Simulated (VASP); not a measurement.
# BN (P6_3/mmc) in VASP: settings compared, part 2 of 2

VASP 6.6.1. The steps go on from the part before.

## (4) Single point, LDA

INCAR

```
SYSTEM = BN
ALGO     = Normal         ! electronic algorithm
EDIFF    = 1E-6           ! SCF threshold, eV
ENCUT    = 600            ! plane-wave cutoff, eV
GGA      = CA             ! functional
GGA_COMPAT= .False.      
ISIF     = 2              ! what is computed and relaxed
ISMEAR   = 0              ! smearing method
LASPH    = .True.         ! aspherical terms in the spheres
LCHARG   = .False.        ! write CHGCAR
LREAL    = .False.        ! projectors in reciprocal space
LWAVE    = .False.        ! write WAVECAR
NBANDS   = 16             ! bands
NELM     = 120            ! most SCF steps
PREC     = Accurate       ! precision mode
SIGMA    = 0.01           ! smearing width, eV
```

KPOINTS

```
k-points
0
Gamma
  6 6 2
  0 0 0
```

POSCAR

```
BN
1.0
    2.5008381595      0.0000000000      0.0000000000
   -1.2504190798      2.1657893769      0.0000000000
    0.0000000000      0.0000000000      6.8931474372
B N
2 2
Direct
    0.3333333333      0.6666666667      0.2500000000
    0.6666666667      0.3333333333      0.7500000000
    0.6666666667      0.3333333333      0.2500000000
    0.3333333333      0.6666666667      0.7500000000
```

Potentials or basis: VASP PAW LDA potentials, release 64 (B, N).

Started as:

```
$ cat potpaw_LDA.64/B/POTCAR potpaw_LDA.64/N/POTCAR > POTCAR
$ mpirun -np 1 vasp_std > vasp.out
```

OUTCAR:

```text
SYSTEM = BN
   EDIFF = 1E-6
   ENCUT = 600
   GGA = CA
   ISIF = 2
   ISMEAR = 0
   LASPH = .True.
   LREAL = .False.
   NELM = 120
   PREC = Accurate

 ion  position               nearest neighbor table
   1  0.333  0.667  0.250-   3 1.44   3 1.44   3 1.44
   2  0.667  0.333  0.750-   4 1.44   4 1.44   4 1.44
   3  0.667  0.333  0.250-   1 1.44   1 1.44   1 1.44
   4  0.333  0.667  0.750-   2 1.44   2 1.44   2 1.44

  LATTYP: Found a hexagonal cell.
 ALAT       =     2.5008381595
 C/A-ratio  =     2.7563348756

  Lattice vectors:

 A1 = (   2.5008381595,   0.0000000000,   0.0000000000)
 A2 = (  -1.2504190798,   2.1657893769,   0.0000000000)
 A3 = (   0.0000000000,   0.0000000000,   6.8931474372)

Analysis of symmetry for initial positions (statically):
=====================================================================
 Subroutine PRICEL returns:
 Original cell was already a primitive cell.

 Routine SETGRP: Setting up the symmetry group for a
[... 163 lines left out ...]

 E-fermi :   1.9404     XC(G=0): -10.2943

 val. band max:        1.8624203594   @ k =   0.3333   0.3333   0.5000
 cond. band min:       6.0002269864   @ k =   0.5000   0.0000   0.0000
 fundamental gap:      4.1378066270
 Fermi energy:         1.9404400446

 k-point     1 :       0.0000    0.0000    0.0000
  band No.  band energies     occupation
      1     -15.7148      2.00000
      2     -15.4785      2.00000
      3      -4.3316      2.00000
      4      -2.4830      2.00000
      5       0.5228      2.00000
      6       0.5228      2.00000
[... 243 lines left out ...]
      3      -6.1175      2.00000
      4      -6.1175      2.00000
      5      -5.2001      2.00000
      6      -5.2001      2.00000
[... 8 lines left out ...]
     15      18.9464      0.00000
     16      18.9465      0.00000

------------------------ aborting loop because EDIFF is reached ----------------------------------------

  FORCE on cell =-STRESS in cart. coord.  units (eV):
  Direction    XX          YY          ZZ          XY          YZ          ZX
  --------------------------------------------------------------------------------------
  -------------------------------------------------------------------------------------
  Total       -1.0831517     -1.0831517     -0.3152587      0.0000000      0.0000000      0.0000000
  in kB      -46.4815400    -46.4815400    -13.5287684      0.0000000      0.0000000      0.0000000
  external PRESSURE =     -35.4972828 kB  Pullay stress =       0.0000000 kB

 VOLUME and BASIS-vectors are now :
 -----------------------------------------------------------------------------
  energy-cutoff  :      600.00
  volume of cell :       37.34
      direct lattice vectors                 reciprocal lattice vectors
     2.500838160  0.000000000  0.000000000     0.399865939  0.230862708  0.000000000
    -1.250419080  2.165789377  0.000000000     0.000000000  0.461725416  0.000000000
     0.000000000  0.000000000  6.893147437     0.000000000  0.000000000  0.145071610

 POSITION                                       TOTAL-FORCE (eV/Angst)
 -----------------------------------------------------------------------------------
     -0.00000      1.44386      1.72329         0.000000     -0.000000      0.000000
      1.25042      0.72193      5.16986        -0.000000      0.000000      0.000000
      1.25042      0.72193      1.72329         0.000000     -0.000000      0.000000
     -0.00000      1.44386      5.16986        -0.000000      0.000000      0.000000
 -----------------------------------------------------------------------------------
    total drift:                               -0.000000      0.000000      0.000000

  FREE ENERGIE OF THE ION-ELECTRON SYSTEM (eV)
  ---------------------------------------------------
  free  energy   TOTEN  =       -38.5714565701 eV

  energy  without entropy=      -38.5714565701  energy(sigma->0) =      -38.57145657
```

Wall time 24 s (1 thread of AMD EPYC, shared host); peak memory 0.1 GiB.

What came out:

- Free energy: -38.5715 eV
- Pressure: -3.5 GPa
- Band gap on the k mesh: 4.14 eV (least direct gap 4.52 eV)

Levels at points of the mesh, in eV from the valence-band top:
| k point | band 5 | band 6 | band 7 | band 8 | band 9 | band 10 | band 11 | band 12 |
| --- | --- | --- | --- | --- | --- | --- | --- | --- |
| (0.00, 0.00, 0.00) | -1.34 | -1.34 | -1.31 | -1.31 | 4.70 | 9.57 | 11.47 | 11.47 |
| (0.50, 0.00, 0.00) | -4.16 | -4.12 | -1.38 | -0.52 | 4.14 | 5.37 | 9.47 | 10.00 |
| (0.00, 0.00, 0.50) | -1.33 | -1.33 | -1.33 | -1.33 | 6.91 | 6.91 | 11.52 | 11.52 |
| (0.50, 0.00, 0.50) | -4.14 | -4.14 | -0.94 | -0.94 | 4.58 | 4.58 | 9.91 | 9.91 |

Caveat: the k points lie up to 0.48 Å⁻¹ apart. A k mesh can miss the band edges.

## (5) Overview

```csv
level,potentials or basis,gap on the mesh (eV),pressure (GPa)
PBE,"VASP PAW PBE potentials, release 64 (B, N)",4.34,3.7
PBEsol,"VASP PAW PBE potentials, release 64 (B, N)",4.24,1.2
LDA,"VASP PAW LDA potentials, release 64 (B, N)",4.14,-3.5
```

Alike in all rows: task single point; no spin polarisation; cell as given; k mesh 6 × 6 × 2; cutoff (eV) 600; smearing gaussian 0.01 eV.

Caveats: all runs use coarse meshes; this functional lacks dispersion, which binds layers or chains, so the pressure and a relaxed spacing across them are unreliable (at least some runs); the PAW data sets were made with another functional, which shifts forces and pressure a little (at least some runs).

Absolute energies hang on the potentials; compare differences alone.
